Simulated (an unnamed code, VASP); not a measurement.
Ag in VASP and in the unnamed code

Contents of INCAR:

```
  ALGO = Normal
  DIPOL = 0.5 0.5 0.500
  EDIFF = 1E-6
  ENCUT = 520
  GGA = PE
  IDIPOL = 3
  ISIF = 2
  ISMEAR = 0
  LASPH = True
  LCHARG = False
  LDIPOL = True
  LREAL = False
  LWAVE = False
  NBANDS = 48
  NELM = 80
  PREC = Accurate
  SIGMA = 0.1
```

The input KPOINTS:

```
k-points
0
Gamma
  12 12 1
```

File POSCAR:

```
Ag
1.0
    2.8687411796      0.0000000000      0.0000000000
   -1.4343705898      2.4844027385      0.0000000000
    0.0000000000      0.0000000000     29.0393450970
Ag
7
Direct
    0.0000000000      0.0000000000      0.2582702873
    0.6666666667      0.3333333333      0.3387811138
    0.3333333333      0.6666666667      0.4192919404
    0.6666666667      0.3333333333      0.5000000000
    0.3333333333      0.6666666667      0.5805108265
    0.0000000000      0.0000000000      0.6610216531
    0.3333333333      0.6666666667      0.7417297127
```

Input for the unnamed code:

```yaml
crystal:
  lattice:
    - [2.8687411796, 0.0, 0.0]
    - [-1.4343705898, 2.4844027385, 0.0]
    - [0.0, 0.0, 29.039345097]
  atoms:
    - { symbol: Ag, position: [0.0, 0.0, 0.2582702873] }
    - { symbol: Ag, position: [0.6666666667, 0.3333333333, 0.3387811138] }
    - { symbol: Ag, position: [0.3333333333, 0.6666666667, 0.4192919404] }
    - { symbol: Ag, position: [0.6666666667, 0.3333333333, 0.5] }
    - { symbol: Ag, position: [0.3333333333, 0.6666666667, 0.5805108265] }
    - { symbol: Ag, position: [0.0, 0.0, 0.6610216531] }
    - { symbol: Ag, position: [0.3333333333, 0.6666666667, 0.7417297127] }
basis:
  ecutwfc: 420
kpoints:
  mp_grid: { grid: [12, 12, 1] }
hamiltonian:
  xc: pbe
scf:
  occupations: { method: gaussian, width: 0.1 }
output:
  forces: true
  stress: true
  eigenvalues: true
  write_density: true
  write_potential: true
  elf: true
  volumetric_format: npy
efield:
  axis: 3
  dipole_correction: true
  ramp_width: 0.04
```

Alike in both runs: task single point; functional PBE; k mesh 12 × 12 × 1; occupations gaussian, width 0.1 eV; no spin polarisation.

|  | VASP | unnamed code |
| --- | --- | --- |
| version | VASP 6.6.1 | unnamed code |
| potentials or method | VASP PAW PBE potentials, release 64 (Ag) | scalar-relativistic, plane waves, PAW |
| plane-wave cutoff (eV) | 520 | 420 |
| valence electrons in the cell | 77 | 133 |

The unnamed code gave:

| Item | Value |
| --- | --- |
| gap on the k mesh at the Fermi level (eV) | none |
| rms of the force components (eV/Å) | 0.099 |

Q: Estimate VASP's values.

A: gap on the k mesh at the Fermi level (eV): none; rms of the force components (eV/Å): 0.098.

Atom by atom the forces differ by 0.002 eV/Å (rms over components). A gap of «none» marks a metal or a gap that the smearing closes. VASP's potentials hold 77 valence electrons a cell and the unnamed code's 133, so a difference there can come from the potentials and not from the codes. The unnamed code's warnings: xc potential rough in thin density.

Time and hardware:

|  | VASP | unnamed code |
| --- | --- | --- |
| wall time | not given | 34 s |
| run on | 1 core | 1 thread |
| processor | Intel Xeon 8259CL | AMD EPYC 7R43 (Zen 3) |
| launch command | `mpirun -np 1 vasp_std > vasp.out` | `dft run input.yaml --threads 1 --pin off --max-ram 2560MiB --backend cpu --events-out ev --progress --plain --runs-dir out` |

Each time is that of a single run on a host shared with other jobs, which can slow it. A run may also have computed things that aren't shown. The unnamed code was a development build. These times show the scale of the cost.
